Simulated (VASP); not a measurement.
A run of VASP 6.6.1 is set up as follows.

The input INCAR:

```
SYSTEM = SnTe
PREC = Accurate
ENCUT = 500
EDIFF = 1E-6
ISMEAR = 0
SIGMA = 0.01
LREAL = .False.
LASPH = .True.
NELM = 120
ALGO = Normal
ISIF = 2
LWAVE = .False.
LCHARG = .False.
NBANDS = 17
GGA_COMPAT = .False.
```

File KPOINTS:

```
Automatic mesh
0
Gamma
  4 4 4
  0 0 0
```

POSCAR

```
SnTe
1.0
    0.0000000000      3.6111460000      3.6111460000
    3.6111460000      0.0000000000      3.6111460000
    3.6111460000      3.6111460000      0.0000000000
Sn Te
1 1
Direct
    0.0000000000      0.0000000000      0.0000000000
    0.7500000000      0.7500000000      0.7500000000
```

Potentials or basis: VASP PAW LDA potentials, release 64 (Sn_d, Te).

The run is started by

```console
$ cat potpaw_LDA.64/Sn_d/POTCAR potpaw_LDA.64/Te/POTCAR > POTCAR
$ mpirun -np 1 vasp_std > vasp.out
```

Q: Estimate the pressure.

A: -2.4 GPa.

Q: Predict the band gap on the k mesh.

A: 0.01 eV, indirect (least direct gap 0.73 eV).

Caveat: spin-orbit coupling is left out, which moves the levels of the heavy elements. A k mesh can miss the band edges.

The LDA single point behind this (2 atoms in its input) took 7.4 s of wall time on one MPI rank of Intel Xeon Platinum 8559C (Emerald Rapids). The host was shared with other jobs.
